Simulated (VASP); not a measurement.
# YN: single point with r2SCAN

Crystal: YN.

```
CELL_PARAMETERS angstrom
0.00000 2.49914 2.80703
2.49914 0.00000 2.80703
2.49914 2.49914 0.00000
ATOMIC_POSITIONS crystal
Y 0.00000 0.00000 0.00000
N 0.25000 0.25000 0.25000
```

This cell differs from its parent crystal: epitaxial xy strain -5.1%.

```yaml
Program: VASP 6.6.1
Task: single point
Functional: r2SCAN
Potentials_or_basis: VASP PAW PBE potentials, release 64 (Y_sv, N)
Cutoff: 660 eV
k_mesh: 8 × 8 × 8
Occupations: gaussian, width 0.01 eV
Spin: no spin polarisation
```

* Pressure: 4.3 GPa
* Band gap on the k mesh: 2.19 eV

Stress tensor (GPa, compression positive):
```
6.41 0.00 0.00
0.00 6.41 0.00
0.00 0.00 0.01
```

Levels at points of the mesh, in eV from the valence-band top:
| k point | band 5 | band 6 | band 7 | band 8 | band 9 | band 10 | band 11 | band 12 |
| --- | --- | --- | --- | --- | --- | --- | --- | --- |
| (0.00, 0.00, 0.00) | -12.87 | -1.95 | -1.70 | -1.70 | 2.46 | 5.25 | 6.57 | 8.03 |
| (0.50, 0.00, 0.00) | -12.00 | -1.75 | -1.49 | -1.02 | 4.63 | 6.19 | 6.48 | 7.11 |
| (0.50, 0.50, 0.00) | -11.57 | -2.89 | 0.00 | 0.00 | 2.19 | 5.32 | 7.71 | 7.96 |
| (0.50, 0.00, 0.50) | -11.78 | -2.88 | -0.40 | -0.18 | 2.80 | 5.35 | 7.94 | 8.02 |

Wall time 2.1 min on 1 thread of Intel(R) Xeon(R) Platinum 8375C CPU @ 2.90GHz (Ice Lake) (shared host), peak memory 0.23 GiB.

Caveat: the cell differs from its parent crystal (epitaxial xy strain -5.1%); the stress differs along the axes, from 0 to 6 GPa; the structure was generated, so it needn't be the stable form of YN; the PAW data sets were made with another functional, which shifts forces and pressure a little. A k mesh can miss the band edges.
